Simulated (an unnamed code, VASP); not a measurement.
# SnO2 in VASP and in the unnamed code

File INCAR:

```
PREC = Accurate
ENCUT = 1340
EDIFF = 1E-6
ISMEAR = 0
SIGMA = 0.02
LREAL = F
LASPH = T
NELM = 120
ALGO = Normal
ISIF = 2
LWAVE = F
LCHARG = T
GGA = CA
LELF = T
LVHAR = T
NBANDS = 35
GGA_COMPAT = F
```

The input KPOINTS:

```
Automatic mesh
0
Gamma
  6 6 8
```

POSCAR

```
SnO2
1.0
    4.5613071670      0.0000000000      0.0000000000
    0.0000000000      4.5613071670      0.0000000000
    0.0000000000      0.0000000000      3.2769841344
Sn O
2 4
Direct
    0.0000000000      0.0000000000      0.0000000000
    0.5000000000      0.5000000000      0.5000000000
    0.6926163200      0.6926163200      0.0000000000
    0.3073836800      0.3073836800      0.0000000000
    0.8073836800      0.1926163200      0.5000000000
    0.1926163200      0.8073836800      0.5000000000
```

Input for the unnamed code:

```yaml
crystal:
  lattice:
    - [4.561307167, 0.0, 0.0]
    - [0.0, 4.561307167, 0.0]
    - [0.0, 0.0, 3.2769841344]
  atoms:
    - { symbol: Sn, position: [0.0, 0.0, 0.0] }
    - { symbol: O, position: [0.69261632, 0.69261632, 0.0] }
    - { symbol: O, position: [0.30738368, 0.30738368, 0.0] }
    - { symbol: Sn, position: [0.5, 0.5, 0.5] }
    - { symbol: O, position: [0.80738368, 0.19261632, 0.5] }
    - { symbol: O, position: [0.19261632, 0.80738368, 0.5] }
basis:
  ecutwfc: 420
kpoints:
  mp_grid: { grid: [6, 6, 8] }
  band_path:
    path:
      - [[0.0, 0.0, 0.0], [0.0, 0.5, 0.0], [0.5, 0.5, 0.0], [0.0, 0.0, 0.0], [0.0, 0.0, 0.5], [0.0, 0.5, 0.5], [0.5, 0.5, 0.5], [0.0, 0.0, 0.5]]
      - [[0.0, 0.5, 0.0], [0.0, 0.5, 0.5]]
      - [[0.5, 0.5, 0.0], [0.5, 0.5, 0.5]]
    npoints: 10
hamiltonian:
  xc: lda
  pseudopotentials: { kind: paw, paw: { folder: soft_1 } }
scf:
  occupations: { method: gaussian, width: 0.02 }
  n_extra_bands: 9
output:
  forces: true
  stress: true
  eigenvalues: true
```

Alike in both runs: task single point; functional LDA; k mesh 6 × 6 × 8; occupations gaussian, width 0.02 eV; no spin polarisation.

|  | VASP | unnamed code |
| --- | --- | --- |
| version | VASP 6.6.1 | unnamed code |
| potentials or method | VASP PAW LDA potentials, release 64 (Sn_d, O_h) | scalar-relativistic, plane waves, PAW |
| plane-wave cutoff (eV) | 1340 | 420 |
| valence electrons in the cell | 52 | 52 |

The unnamed code gave:

```
gap on the k mesh at the Fermi level (eV) : 1.53
least direct gap on the mesh (eV)         : 1.53
pressure (GPa)                            : 7.7
```

Task: Which values does VASP return?

Result: gap on the k mesh at the Fermi level (eV): 1.58; least direct gap on the mesh (eV): 1.58; pressure (GPa): 9.1.

The unnamed code warns that its potentials were made for another functional, while VASP's fit it. LDA's correlation is that of Perdew and Zunger in VASP and of Perdew and Wang (1992) in the unnamed code.

Cost of the runs:

- unnamed code: 4.4 s of wall time on 2 threads of an AMD EPYC 7R13 (Zen 3), started by `dft run input.yaml --threads 2 --pin off --max-ram 32768MiB --backend cpu --events-out ev --progress --plain --runs-dir out`.

Each time is that of a single run on a shared host, so it is rough. A run may also have computed things that aren't shown. The unnamed code was a development build.
